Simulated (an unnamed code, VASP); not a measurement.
One calculation of Co, two programs

```xyz
2
Lattice="0.0000 1.7844 1.7844 3.5688 0.0000 3.5688 1.7844 1.7844 0.0000" Properties=species:S:1:pos:R:3 pbc="T T T"
Co    0.0000    0.0000    0.0000
Co    1.7844    0.0000    1.7844
```

Alike in both runs: task single point; functional HSE06; k mesh 6 × 3 × 6; occupations gaussian, width 0.1 eV; collinear spin.

|  | VASP | unnamed code |
| --- | --- | --- |
| version | VASP 6.6.1 | unnamed code |
| potentials or method | VASP PAW PBE potentials, release 64 (Co) | PAW, plane waves, scalar-relativistic |
| plane-wave cutoff (eV) | 520 | 420 |
| valence electrons in the cell | 18 | 34 |

```tsv
	VASP	unnamed code	unnamed code less VASP
pressure (GPa)	7.1	7.5	+0.36
traceless stress, the component that is largest in VASP (GPa)	-12.60	-13.20	-0.600
net moment per atom (μB)	0.00	0.05	+0.051
size of the moment on the site where the two differ most (μB)	2.12	2.22	+0.102
```

Site moments also hang on the region over which each program counts them. With one functional, cell and mesh, what is left measures potentials, basis and numerics. VASP's potentials hold 18 valence electrons a cell and the unnamed code's 34, so a difference there can come from the potentials and not from the codes. The unnamed code's warnings: filled band counts differ across k points, stability check not made, stress exchange threshold loose, stress scf threshold loose.

The k mesh is coarse, so the values compare programs but aren't converged.

Time and hardware:

- unnamed code: 22 s of wall time on 4 threads of an Arm Neoverse V1, started by `dft run input.yaml --threads 4 --pin off --max-ram 10240MiB --backend cpu --events-out ev --progress --plain --runs-dir out`.

Each run was timed once on a host shared with other jobs, which can slow it. A run may also have computed things that aren't shown. The unnamed code was a development build. These times show the scale of the cost.
